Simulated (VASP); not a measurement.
NaTe2:

```
Na Te
1.0
     0.00000    3.48713    3.48713
     3.48713    0.00000    3.48713
     3.48713    3.48713    0.00000
Na Te
1 2
Direct
  0.00000 0.00000 0.00000
  0.25000 0.25000 0.25000
  0.75000 0.75000 0.75000
```

The cell was generated, and may not be a known phase.

```yaml
Program: VASP 6.6.1
Task: relaxation of cell and atoms
Functional: PBE
Potentials_or_basis: VASP PAW PBE potentials, release 64 (Na_pv, Te)
Cutoff: 600 eV
k_mesh: 4 × 4 × 4
Occupations: gaussian, width 0.1 eV
Spin: no spin polarisation
```

At the start: pressure 4.0 GPa; volume 28.27 Å³/atom.

Question: How do energy, volume and symmetry change on relaxing?

Answer: Over 3 steps the energy falls by 36.7 meV/atom and the volume is 31.52 Å³/atom (+11.5 %); space group Fm-3m (No. 225, to 0.1 Å) before and after.

The path:
```csv
step,energy change (eV),largest force (eV/Å),pressure (GPa),volume (Å³)
1,0.0000,0.0000,4.01,84.81
2,-0.1095,0.0000,0.23,93.80
3,-0.1100,0.0000,-0.02,94.57
```

Final structure:
```
Na Te
1.0
     0.00000    3.61617    3.61617
     3.61617    0.00000    3.61617
     3.61617    3.61617    0.00000
Na Te
1 2
Direct
  0.00000 0.00000 0.00000
  0.25000 0.25000 0.25000
  0.75000 0.75000 0.75000
```

Caveat: the k points lie up to 0.38 Å⁻¹ apart in the final cell, too coarse for converged energies and pressures of a metal; an odd number of electrons without spin polarisation forces a metal; a magnetic or distorted state may lie lower.

Timing: the PBE cell relaxation behind this (3 atoms in its input) took 21 s of wall time on one MPI rank of Intel Xeon 8481C. The command was `mpirun -np 1 vasp_std > vasp.out`. The host was shared, so the time is rough.
